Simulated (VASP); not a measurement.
YN, 4 atoms in the cell. The typed cell holds 4 atoms: a = 4.180 Å, b = 4.180 Å, c = 4.812 Å, α = 90.00°, β = 90.00°, γ = 120.00°.  This cell differs from its parent crystal: epitaxial xy strain +4.0%.

| Item | Value |
| --- | --- |
| Program | VASP 6.6.1 |
| Task | single point |
| Functional | r2SCAN |
| Potentials or basis | VASP PAW PBE potentials, release 64 (Y_sv, N) |
| Cutoff | 660 eV |
| k mesh | 12 × 12 × 6 |
| Occupations | gaussian, width 0.01 eV |
| Spin | no spin polarisation |
| Dipole correction | no |
| Further INCAR settings | ALGO = Normal; EDIFF = 1e-06; NBANDS = 24 |

Potentials or basis: VASP PAW PBE potentials, release 64 (Y_sv, N).

Launch:

```console
$ cat potpaw_PBE.64/Y_sv/POTCAR potpaw_PBE.64/N/POTCAR > POTCAR
$ cp INCAR.step1 INCAR
$ mpirun -np 1 vasp_std > vasp.out
$ cp INCAR.step2 INCAR
$ mpirun -np 1 vasp_std > vasp.out
```

Hardware: 1 thread of Oxide Virtual Turin-like Processor (shared host).

**Question.** How long does it take, and how much memory?

**Answer.** Wall time 14 min on 1 thread of Oxide Virtual Turin-like Processor, with other jobs on the host, peak memory 0.33 GiB. Counts: k points 76.
